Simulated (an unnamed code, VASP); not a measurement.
ScGa3 in VASP and in the unnamed code

INCAR

```
SYSTEM = ScGa3
ALGO = Normal
EDIFF = 1E-6
ENCUT = 520
ISIF = 2
ISMEAR = -1
LASPH = .True.
LCHARG = .True.
LELF = .True.
LREAL = .False.
LVHAR = .True.
LWAVE = .False.
NBANDS = 33
NELM = 80
PREC = Accurate
SIGMA = 0.05
```

KPOINTS

```
k-points
0
Gamma
  9 9 9
  0 0 0
```

Contents of POSCAR:

```
ScGa3
1.0
    4.1359500000      0.0000000000      0.0000000000
    0.0000000000      4.1359500000      0.0000000000
    0.0000000000      0.0000000000      4.0950000000
Sc Ga
1 3
Direct
    0.0000000000      0.0000000000      0.0000000000
    0.0000000000      0.5000000000      0.5000000000
    0.5000000000      0.0000000000      0.5000000000
    0.5000000000      0.5000000000      0.0000000000
```

Input for the unnamed code:

```yaml
crystal:
  lattice:
    - [4.13595, 0.0, 0.0]
    - [0.0, 4.13595, 0.0]
    - [0.0, 0.0, 4.095]
  atoms:
    - { symbol: Sc, position: [0.0, 0.0, 0.0] }
    - { symbol: Ga, position: [0.0, 0.5, 0.5] }
    - { symbol: Ga, position: [0.5, 0.0, 0.5] }
    - { symbol: Ga, position: [0.5, 0.5, 0.0] }
kpoints:
  mp_grid: { grid: [9, 9, 9] }
  band_path:
    path:
      - [0.0, 0.0, 0.0]
      - [0.0, 0.5, 0.0]
      - [0.5, 0.5, 0.0]
      - [0.0, 0.0, 0.0]
      - [0.0, 0.0, 0.5]
      - [0.0, 0.5, 0.5]
      - [0.5, 0.5, 0.5]
      - [0.0, 0.0, 0.5]
      - [0.0, 0.5, 0.0]
    npoints: 5
scf:
  occupations: { method: fermi_dirac, width: 0.05 }
hamiltonian:
  xc: lda
  pseudopotentials: { kind: all_electron, lapw: { basis_error: 0.001 } }
output:
  forces: true
  stress: true
  eigenvalues: true
```

Change from the starting cell: equal xx and yy strain of +1 %.

Alike in both runs: task single point; functional LDA; k mesh 9 × 9 × 9; occupations fermi-dirac, width 0.05 eV; no spin polarisation.

|  | VASP | unnamed code |
| --- | --- | --- |
| version | VASP 6.6.1 | unnamed code |
| potentials or method | VASP PAW LDA potentials, release 64 (Sc_sv, Ga_d), cutoff 520 eV | all-electron LAPW, scalar-relativistic |

|  | VASP | unnamed code | unnamed code less VASP |
| --- | --- | --- | --- |
| pressure (GPa) | -6.5 | -6.7 | -0.25 |
| traceless stress, the component that is largest in VASP (GPa) | 0.72 | 0.72 | +0.002 |

LDA's correlation is that of Perdew and Zunger in VASP and of Perdew and Wang (1992) in the unnamed code. The unnamed code ran all-electron here, and VASP with PAW potentials.

Cost of the runs:

- unnamed code: 80 s of wall time on 1 thread of an Arm Neoverse V1, started by `dft run input.yaml --threads 1 --pin off --max-ram 4096MiB --backend cpu --events-out ev --progress --plain --runs-dir out`.

Each time is that of a single run on a host shared with other jobs, which can slow it. A time includes anything else that the run computed. The unnamed code was a development build. These times show the scale of the cost.
